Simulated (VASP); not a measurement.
GaN, 2 atoms in the cell. Symmetry: Fm-3m, No. 225, cubic system. The conventional cell has a = 4.242 Å, b = 4.242 Å, c = 4.242 Å, α = 90.00°, β = 90.00°, γ = 90.00°. Ga (site symmetry m-3m) has 6 N at 2.12 Å within 2.8 Å. N (site symmetry m-3m) has 6 Ga at 2.12 Å within 2.8 Å. 

| Property | Result |
| --- | --- |
| Program | VASP 6.6.1 |
| Task | single point |
| Functional | HSE06 |
| Potentials or basis | VASP PAW PBE potentials, release 64 (Ga_d, N) |
| Cutoff | 520 eV |
| k mesh | 6 × 6 × 6 |
| Occupations | fermi-dirac, width 0.05 eV |
| Spin | no spin polarisation |
| Dipole correction | no |
| Grid for exact exchange (PRECFOCK) | Normal |
| Further INCAR settings | ALGO = Normal; EDIFF = 1e-06; NBANDS = 16 |
| Share of exact exchange | 0.25 |
| Screening parameter | 0.2079 1/Å |

Potentials or basis: VASP PAW PBE potentials, release 64 (Ga_d, N).

Run with:

```console
$ cat potpaw_PBE.64/Ga_d/POTCAR potpaw_PBE.64/N/POTCAR > POTCAR
$ cp INCAR.step1 INCAR
$ mpirun -np 1 vasp_std > vasp.out
$ cp INCAR.step2 INCAR
$ mpirun -np 1 vasp_std > vasp.out
```

Hardware: 1 thread of AMD EPYC 7R13 Processor (Zen 3) (shared host).

Problem. Estimate the wall time of this run.

Solution. Wall time 27 min on 1 thread of AMD EPYC 7R13 Processor (Zen 3) (shared host), peak memory 0.22 GiB. Counts: k points 16.
